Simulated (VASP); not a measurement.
# AlGa16N16 (a cell with a defect) (Al interstitial hop between voids) in VASP: single point with PBE0

Aim: the single point of AlGa16N16 (a cell with a defect) (Al interstitial hop between voids) with PBE0.

All numbers are computed with VASP 6.6.1; they aren't measurements. Logs are shortened: lines on timing, memory, paths and dates and some standing lists are left out, and cuts for length are marked.

## (1) The cell of the first run

The cell holds a defect, 33 atoms: a = 6.437 Å, b = 6.437 Å, c = 10.487 Å, α = 90.00°, β = 90.00°, γ = 120.00°.

## (2) Single point, PBE0

The input, POSCAR:

```
AlGa16N16
1.0
    6.4372426900      0.0000000000      0.0000000000
   -3.2186213500      5.5748157000      0.0000000000
    0.0000000000      0.0000000000     10.4870679900
Ga N Al
16 16 1
Direct
    0.3565875800      0.1786903200      0.2668375400
    0.1678072500      0.3359187300      0.5023102200
    0.3342055700      0.1674826300      0.7470094500
    0.1722845500      0.3448516100      0.9805276900
    0.3333850800      0.6670966500      0.2478037300
    0.1678008600      0.8326679100      0.5023047500
    0.3333856900      0.6670795200      0.7381627400
    0.1722398900      0.8282113900      0.9805337200
    0.8217789700      0.1786951100      0.2668496400
    0.6667222400      0.3337494500      0.5108404000
    0.8329837600      0.1674751600      0.7470143600
    0.6667209900      0.3337326300      0.9990029500
    0.8217857400      0.6438950000      0.2668281700
    0.6645567400      0.8326657000      0.5023086000
    0.8329719100      0.6662442600      0.7470068300
    0.6556360100      0.8281802700      0.9805301200
    0.3361224200      0.1684531900      0.4460931100
    0.1573453800      0.3149834700      0.1798910200
    0.3346071900      0.1676966200      0.9352770400
    0.1665414900      0.3333784800      0.6870274800
    0.3333895800      0.6670896800      0.4316514700
    0.1572911900      0.8431709300      0.1798713900
    0.3333843100      0.6671011700      0.9251140000
    0.1665315000      0.8339259000      0.6870212600
    0.8320257300      0.1684510400      0.4461005900
    0.6667208700      0.3337438900      0.1891522400
    0.8327977300      0.1676707900      0.9352928700
    0.6667211800      0.3337271700      0.6927347900
    0.8320173900      0.6643468100      0.4460872300
    0.6855247000      0.8431461500      0.1798840800
    0.8327587000      0.6658286800      0.9352659800
    0.6670867700      0.8339206900      0.6870254300
    0.0000476200      0.0004659600      0.1276431700
```

The input, INCAR.step1:

```
PREC = Accurate ; ENCUT = 520
EDIFF = 1E-5 ; ISMEAR = -1
SIGMA = 0.01 ; LREAL = Auto
LASPH = True ; NELM = 120
ALGO = Normal ; ISIF = 2
LWAVE = True ; LCHARG = False
NBANDS = 168 ; GGA = PE
NELECT = 290.0 ; GGA_COMPAT = False
```

The input, INCAR.step2:

```
PREC = Accurate ; ENCUT = 520
EDIFF = 1E-6 ; ISMEAR = -1
SIGMA = 0.01 ; LREAL = Auto
LASPH = True ; NELM = 120
ALGO = Normal ; ISIF = 2
LWAVE = False ; LCHARG = False
GGA = PE ; LHFCALC = True
AEXX = 0.25 ; PRECFOCK = Fast
NBANDS = 168 ; ISTART = 1
NELECT = 290.0 ; GGA_COMPAT = False
```

The input, KPOINTS:

```
Automatic mesh
0
Gamma
  1 1 1
```

Potentials or basis: VASP PAW PBE potentials, release 64 (Ga_d, N, Al).

Run with:

```
> cat potpaw_PBE.64/Ga_d/POTCAR potpaw_PBE.64/N/POTCAR potpaw_PBE.64/Al/POTCAR > POTCAR
> cp INCAR.step1 INCAR
> mpirun -np 1 vasp_gam > vasp.out
> cp INCAR.step2 INCAR
> mpirun -np 1 vasp_gam > vasp.out
```

OUTCAR:

```text
PREC = Accurate
   ENCUT = 520
   EDIFF = 1E-6
   ISMEAR = -1
   LREAL = Auto
   LASPH = True
   NELM = 120
   ISIF = 2
   GGA = PE
   LHFCALC = True
   AEXX = 0.25
   PRECFOCK = Fast
   ISTART = 1
   NELECT = 290.0

 ion  position               nearest neighbor table
   1  0.357  0.179  0.267-  17 1.88  26 1.91  18 2.09  22 2.09  33 2.47
   2  0.168  0.336  0.502-  20 1.94  25 1.96  17 1.96  21 1.99
   3  0.334  0.167  0.747-  28 1.94  20 1.96  24 1.96  19 1.97
   4  0.172  0.345  0.981-  23 1.89  19 1.95  27 1.95  18 2.10  33 2.46
   5  0.333  0.667  0.248-  21 1.93  18 2.09  30 2.09  22 2.09
   6  0.168  0.833  0.502-  24 1.94  17 1.96  29 1.96  21 1.99
   7  0.333  0.667  0.738-  20 1.94  32 1.94  24 1.94  23 1.96
   8  0.172  0.828  0.981-  23 1.89  19 1.95  31 1.95  22 2.10  33 2.46
   9  0.822  0.179  0.267-  25 1.88  26 1.91  30 2.09  18 2.09  33 2.47
  10  0.667  0.334  0.511-  28 1.91  25 1.96  17 1.96  29 1.96
  11  0.833  0.167  0.747-  28 1.94  32 1.96  20 1.96  27 1.97
  12  0.667  0.334  0.999-  31 1.97  19 1.97  27 1.97  26 1.99
  13  0.822  0.644  0.267-  29 1.88  26 1.91  30 2.09  22 2.09  33 2.47
  14  0.665  0.833  0.502-  32 1.94  25 1.96  29 1.96  21 1.99
  15  0.833  0.666  0.747-  28 1.94  32 1.96  24 1.96  31 1.97
  16  0.656  0.828  0.981-  23 1.89  31 1.95  27 1.95  30 2.10  33 2.46
  17  0.336  0.168  0.446-   1 1.88   2 1.96   6 1.96  10 1.96
  18  0.157  0.315  0.180-  33 1.84   5 2.09   1 2.09   9 2.09   4 2.10
  19  0.335  0.168  0.935-   4 1.95   8 1.95  12 1.97   3 1.97
  20  0.167  0.333  0.687-   7 1.94   2 1.94   3 1.96  11 1.96
  21  0.333  0.667  0.432-   5 1.93   6 1.99  14 1.99   2 1.99
  22  0.157  0.843  0.180-  33 1.84   5 2.09  13 2.09   1 2.09   8 2.10
  23  0.333  0.667  0.925-   4 1.89  16 1.89   8 1.89   7 1.96
  24  0.167  0.834  0.687-   7 1.94   6 1.94   3 1.96  15 1.96
  25  0.832  0.168  0.446-   9 1.88   2 1.96  14 1.96  10 1.96
  26  0.667  0.334  0.189-   9 1.91   1 1.91  13 1.91  12 1.99
  27  0.833  0.168  0.935-   4 1.95  16 1.95  12 1.97  11 1.97
  28  0.667  0.334  0.693-  10 1.91  15 1.94   3 1.94  11 1.94
  29  0.832  0.664  0.446-  13 1.88  14 1.96   6 1.96  10 1.96
  30  0.686  0.843  0.180-  33 1.84   5 2.09  13 2.09   9 2.09  16 2.10
  31  0.833  0.666  0.935-  16 1.95   8 1.95  12 1.97  15 1.97
  32  0.667  0.834  0.687-   7 1.94  14 1.94  11 1.96  15 1.96
  33  0.000  0.000  0.128-  18 1.84  30 1.84  22 1.84   4 2.46  16 2.46   8 2.46   9 2.47   1 2.47
                            13 2.47

  LATTYP: Found a hexagonal cell.
 ALAT       =     6.4372426900
 C/A-ratio  =     1.6291242221

  Lattice vectors:

 A1 = (   6.4372426900,   0.0000000000,   0.0000000000)
 A2 = (  -3.2186213500,   5.5748157000,   0.0000000000)
 A3 = (   0.0000000000,   0.0000000000,  10.4870679900)

Analysis of symmetry for initial positions (statically):
=====================================================================
 Subroutine PRICEL returns:
 Original cell was already a primitive cell.

 Routine SETGRP: Setting up the symmetry group for a
 hexagonal supercell.

 Subroutine GETGRP returns: Found  1 space group operations
 (whereof  1 operations were pure point group operations)
 out of a pool of 24 trial point group operations.

The static configuration has the point symmetry C_1 .

Analysis of symmetry for dynamics (positions and initial velocities):
=====================================================================
 Subroutine PRICEL returns:
 Original cell was already a primitive cell.

 Routine SETGRP: Setting up the symmetry group for a
 hexagonal supercell.

 Subroutine GETGRP returns: Found  1 space group operations
 (whereof  1 operations were pure point group operations)
 out of a pool of 24 trial point group operations.

The dynamic configuration has the point symmetry C_1 .

 Subroutine INISYM returns: Found  1 space group operations
 (whereof  1 operations are pure point group operations),
 and found     1 'primitive' translations

----------------------------------------------------------------------------------------

                                     Primitive cell

  volume of cell :     376.3436

  direct lattice vectors                    reciprocal lattice vectors
     6.437242690  0.000000000  0.000000000     0.155346015  0.089689064  0.000000000
    -3.218621350  5.574815700  0.000000000     0.000000000  0.179378127  0.000000000
     0.000000000  0.000000000 10.487067990     0.000000000  0.000000000  0.095355537

  length of vectors
     6.437242690  6.437242693 10.487067990     0.179378127  0.179378127  0.095355537

  position of ions in fractional coordinates (direct lattice)
     0.356587580  0.178690320  0.266837540
     0.167807250  0.335918730  0.502310220
     0.334205570  0.167482630  0.747009450
     0.172284550  0.344851610  0.980527690
     0.333385080  0.667096650  0.247803730
     0.167800860  0.832667910  0.502304750
[... 25 lines left out ...]
     0.667086770  0.833920690  0.687025430
     0.000047620  0.000465960  0.127643170

  ion indices of the primitive-cell ions
   primitive index   ion index
                 1           1
                 2           2
                 3           3
                 4           4
                 5           5
                 6           6
[... 25 lines left out ...]
                32          32
                33          33

----------------------------------------------------------------------------------------

 KPOINTS: Automatic mesh

Automatic generation of k-mesh.
 Grid dimensions read from file:
 generate k-points for:    1    1    1

 Generating k-lattice:

  Cartesian coordinates                     Fractional coordinates (reciprocal lattice)
     0.155346015  0.089689064  0.000000000     1.000000000 -0.000000000  0.000000000
     0.000000000  0.179378127  0.000000000     0.000000000  1.000000000  0.000000000
     0.000000000  0.000000000  0.095355537     0.000000000  0.000000000  1.000000000

  Length of vectors
     0.179378127  0.179378127  0.095355537

  Shift w.r.t. Gamma in fractional coordinates (k-lattice)
     0.000000000  0.000000000  0.000000000

 Subroutine IBZKPT returns following result:
 ===========================================

 Found      1 irreducible k-points:

 Following reciprocal coordinates:
            Coordinates               Weight
  0.000000  0.000000  0.000000      1.000000
   k-points           NKPTS =      1   k-points in BZ     NKDIM =      1   number of bands    NBANDS=    168
   number of dos      NEDOS =    301   number of ions     NIONS =     33
   total plane-waves  NPLWV = 184320
   dimension x,y,z NGX =    48 NGY =   48 NGZ =   80
   dimension x,y,z NGXF=    96 NGYF=   96 NGZF=  160
   ions per type =              16  16   1
   NGX,Y,Z   is equivalent  to a cutoff of  12.40, 12.40, 12.68 a.u.
   NGXF,Y,Z  is equivalent  to a cutoff of  24.79, 24.79, 25.36 a.u.
 SYSTEM =  unknown system
   PREC   = accura    normal or accurate (medium, high low for compatibility)
   ISTART =      1    job   : 0-new  1-cont  2-samecut
   ICHARG =      0    charge: 1-file 2-atom 10-const
   ISPIN  =      1    spin polarized calculation?
   LNONCOLLINEAR =      F non collinear calculations
   LSORBIT =      F    spin-orbit coupling
   LASPH  =      T    aspherical Exc in radial PAW
   ENCUT  =  520.0 eV  38.22 Ry    6.18 a.u.  11.97 11.97 19.50*2*pi/ulx,y,z
   NELM   =    120;   NELMIN=  2; NELMDL=  0     # of ELM steps
   EDIFF  = 0.1E-05   stopping-criterion for ELM
   LREAL  =      T    real-space projection
   EDIFFG = 0.1E-04   stopping-criterion for IOM
   NSW    =      0    number of steps for IOM
   IBRION =     -1    ionic relax: 0-MD 1-quasi-New 2-CG
   NFREE  =      0    steps in history (QN), initial steepest desc. (CG)
   ISIF   =      2    stress and relaxation
   ISYM   =      3    0-nonsym 1-usesym 2-fastsym
   POTIM  = 0.5000    time-step for ionic-motion
   TEBEG  =    0.0;   TEEND  =   0.0 temperature during run
   PSTRESS=    0.0 pullay stress
   NELECT =     290.0000    total number of electrons
   NUPDOWN=      -1.0000    fix difference up-down
   EMIN   =  10.00;   EMAX   =-10.00  energy-range for DOS
   EFERMI =   0.00;   METHOD = LEGACY
   ISMEAR =    -1;   SIGMA  =   0.01  broadening in eV -4-tet -1-fermi 0-gaus
   EFERMI_NEDOS =   21; number of points for ismear=-14 and -15
   IALGO  =     38    algorithm
   IMIX   =      1    mixing-type and parameters
     AMIX     =   0.40;   BMIX     =  1.00
     AMIX_MAG =   1.60;   BMIX_MAG =  1.00
  volume/ion in A,a.u.               =      11.40        76.96
  Fermi-wavevector in a.u.,A,eV,Ry     =   1.500880  2.836252 30.649043  2.252641
  Thomas-Fermi vector in A             =   2.612323
   LORBIT       =      0    0 simple, 1 ext, 2 COOP (PROOUT), +10 PAW based schemes
   GGA     = PE    functional components
   LHFCALC =     T    Hartree Fock is set to
   PRECFOCK=fast      Normal, Fast or Accurate (Low or Medium for compatibility)
   ENCUT4O =  -1.0   cutoff for four orbital integrals eV
   NKREDX  =     1    reduce k-point grid by
   NKREDY  =     1    reduce k-point grid by
   NKREDZ  =     1    reduce k-point grid by
   AEXX    =    0.2500 exact exchange contribution
   HFSCREEN=    0.0000 screening length (either q_TF or 0.3 A-1)
   HFSCREENC=   0.0000 screening length for correlation (either q_TF or 0.3 A-1)
   ENCUTFOCK=  -1.0 apply spherical cutoff to Coloumb kernel
   IVDW    =     0    specifies the selected vdW correction
   LEPSILON=     F    determine dielectric tensor
   LRPA    =     F    only Hartree local field effects (RPA)
 non-spin polarized calculation
  energy-cutoff  :      520.00
  volume of cell :      376.34
 maximum number of plane-waves:      5057
 NGX is ok and might be reduce to    48
  NGX = 24; NGY = 24; NGZ = 40

 number of electron     289.9999972 magnetization

 Free energy of the ion-electron system (eV)
  ---------------------------------------------------
  ext. energy  EPLUGINS =         0.00000000
  ---------------------------------------------------
  free energy    TOTEN  =      -248.16105919 eV

  energy without entropy =     -248.16105919  energy(sigma->0) =     -248.16105919

 E-fermi :   6.6960     XC(G=0):  -9.1139

 val. band max:        6.4507377068   @ k =   0.0000   0.0000   0.0000
 cond. band min:       9.2974060110   @ k =   0.0000   0.0000   0.0000
 fundamental gap:      2.8466683041
 Fermi energy:         6.6959702184

 k-point     1 :       0.0000    0.0000    0.0000
  band No.  band energies     occupation
      1     -13.3897      2.00000
      2     -13.1184      2.00000
      3     -12.9121      2.00000
      4     -12.7575      2.00000
      5     -12.6643      2.00000
      6     -12.6642      2.00000
[... 149 lines left out ...]
    156      11.2838      0.00000
    157      11.2840      0.00000
 [bands above 157 left out]

------------------------ aborting loop because EDIFF is reached ----------------------------------------

  FORCE on cell =-STRESS in cart. coord.  units (eV):
  Direction    XX          YY          ZZ          XY          YZ          ZX
  --------------------------------------------------------------------------------------
  -------------------------------------------------------------------------------------
  Total        9.6688234      9.6773827     -6.3309796      0.0120916      0.0003336     -0.0003840
  in kB       41.1623093     41.1987479    -26.9523735      0.0514765      0.0014201     -0.0016347
  external PRESSURE =      18.4695612 kB  Pullay stress =       0.0000000 kB

 VOLUME and BASIS-vectors are now :
 -----------------------------------------------------------------------------
  energy-cutoff  :      520.00
  volume of cell :      376.34
      direct lattice vectors                 reciprocal lattice vectors
     6.437242690  0.000000000  0.000000000     0.155346015  0.089689064  0.000000000
    -3.218621350  5.574815700  0.000000000     0.000000000  0.179378127  0.000000000
     0.000000000  0.000000000 10.487067990     0.000000000  0.000000000  0.095355537

 POSITION                                       TOTAL-FORCE (eV/Angst)
 -----------------------------------------------------------------------------------
      1.72030      0.99617      2.79834         0.010689      0.005957     -0.091599
     -0.00098      1.87269      5.26776         0.000071     -0.001557      0.000987
      1.61230      0.93368      7.83394         0.043869      0.025119     -0.027180
     -0.00091      1.92248     10.28286         0.000452     -0.040513     -0.103465
     -0.00105      3.71894      2.59873        -0.000283      0.000154      0.008564
     -1.59987      4.64197      5.26770        -0.001549      0.002098      0.000453
[... 25 lines left out ...]
      1.61012      4.64895      7.20488        -0.014910     -0.007998      0.016832
     -0.00119      0.00260      1.33860         0.001130     -0.001989      0.165682
 -----------------------------------------------------------------------------------
    total drift:                                0.002196     -0.000450     -0.012656

  FREE ENERGIE OF THE ION-ELECTRON SYSTEM (eV)
  ---------------------------------------------------
  free  energy   TOTEN  =      -248.1610591933 eV

  energy  without entropy=     -248.1610591933  energy(sigma->0) =     -248.16105919
```

Wall time 7.9 min (1 thread of Intel Xeon Platinum 8488C (Sapphire Rapids), shared host); peak memory 0.49 GiB.

What came out:

```yaml
Free_energy: -248.1611 eV
Largest_force: 0.273 eV/Å
```

Forces in eV/Å, atoms in the order of the input:
```
Ga   0.011  0.006 -0.092
Ga   0.000 -0.002  0.001
Ga   0.044  0.025 -0.027
Ga   0.000 -0.041 -0.103
Ga   0.000  0.000  0.009
Ga  -0.002  0.002  0.000
Ga   0.000  0.001 -0.016
Ga  -0.035  0.019 -0.102
Ga  -0.010  0.006 -0.091
Ga   0.000 -0.001  0.031
Ga  -0.044  0.025 -0.026
Ga   0.000  0.001 -0.163
Ga   0.000 -0.014 -0.093
Ga   0.001  0.002  0.000
Ga   0.000 -0.050 -0.026
Ga   0.035  0.020 -0.102
N    0.024  0.013 -0.044
N   -0.001 -0.151  0.072
N    0.016  0.009  0.015
N    0.000  0.018  0.017
N    0.000  0.000  0.128
N   -0.131  0.076  0.072
N    0.000  0.001  0.127
N    0.015 -0.008  0.017
N   -0.024  0.013 -0.045
N    0.000  0.000  0.273
N   -0.016  0.009  0.015
N    0.000 -0.001 -0.071
N    0.000 -0.027 -0.044
N    0.130  0.076  0.072
N    0.000 -0.017  0.015
N   -0.015 -0.008  0.017
Al   0.001 -0.002  0.166
```

Levels at points of the mesh, in eV from the Fermi level:
```csv
k point,band 143,band 144,band 145,band 146,band 147,band 148
"(0.00, 0.00, 0.00)",-2.37,-2.35,-0.25,2.60,3.01,3.18
```

Caveat: the k points lie up to 1.13 Å⁻¹ apart; the cell carries a net charge on a neutralising background, which shifts energy and pressure; the cell is charged against a uniform background, so pressure and absolute levels hang on convention; the PAW data sets were made with another functional, which shifts forces and pressure a little.
